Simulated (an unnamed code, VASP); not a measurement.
**Cs2ScRuC6N6: VASP beside the unnamed code**

```xyz
16
Lattice="0.0000 5.4138 5.4138 5.4138 0.0000 5.4138 5.4138 5.4138 0.0000" Properties=species:S:1:pos:R:3 pbc="T T T"
Cs    2.7069    2.7069    2.7069
Cs    8.1208    8.1208    8.1208
Sc    5.4138    5.4138    5.4138
Ru    5.4138    0.0000    5.4138
C     2.0143    5.4138    5.4138
C     5.4138    2.0143    5.4138
C     5.4138    5.4138    2.0143
C     8.8134    5.4138    5.4138
C     5.4138    8.8134    5.4138
C     5.4138    5.4138    8.8134
N     3.1971    5.4138    5.4138
N     5.4138    3.1971    5.4138
N     5.4138    5.4138    3.1971
N     7.6306    5.4138    5.4138
N     5.4138    7.6306    5.4138
N     5.4138    5.4138    7.6306
```

Alike in both runs: task single point; functional PBE; k mesh 4 × 4 × 4; occupations gaussian, width 0.2 eV; no spin polarisation.

|  | VASP | unnamed code |
| --- | --- | --- |
| version | VASP 6.6.1 | unnamed code |
| potentials or method | VASP PAW PBE potentials, release 64 (Cs_sv, Sc_sv, Ru_sv, C, N) | scalar-relativistic, plane waves, PAW |
| plane-wave cutoff (eV) | 700 | 420 |
| valence electrons in the cell | 99 | 99 |

```csv
,VASP,unnamed code,unnamed code less VASP
gap on the k mesh at the Fermi level (eV),none,none,-
pressure (GPa),0.3,0.0,-0.22
rms of the force components (eV/Å),0.147,0.012,-0.1348
```

Atom by atom the forces differ by 0.159 eV/Å (rms over components). A gap of «none» marks a metal or a gap that the smearing closes. One of these differences is far larger than is usual between the two programs; its cause wasn't traced.

Spin-orbit coupling is off throughout. Noted on VASP's run: the standard files for N, O and F lose accuracy on very short bonds.

Cost of the runs:

|  | VASP | unnamed code |
| --- | --- | --- |
| wall time | not given | 4.9 s |
| run on | 1 core | 1 thread |
| processor | Intel Xeon Platinum 8375C (Ice Lake) | AMD EPYC 9R45 (Zen 5) |
| launch command | `mpirun -np 1 vasp_std > vasp.out` | `dft run input.yaml --threads 1 --pin off --max-ram 2560MiB --backend cpu --events-out ev --progress --plain --runs-dir out` |

Each run was timed once on a host shared with other jobs, which can slow it. A time includes anything else that the run computed. The unnamed code was a development build. These times show the scale of the cost.
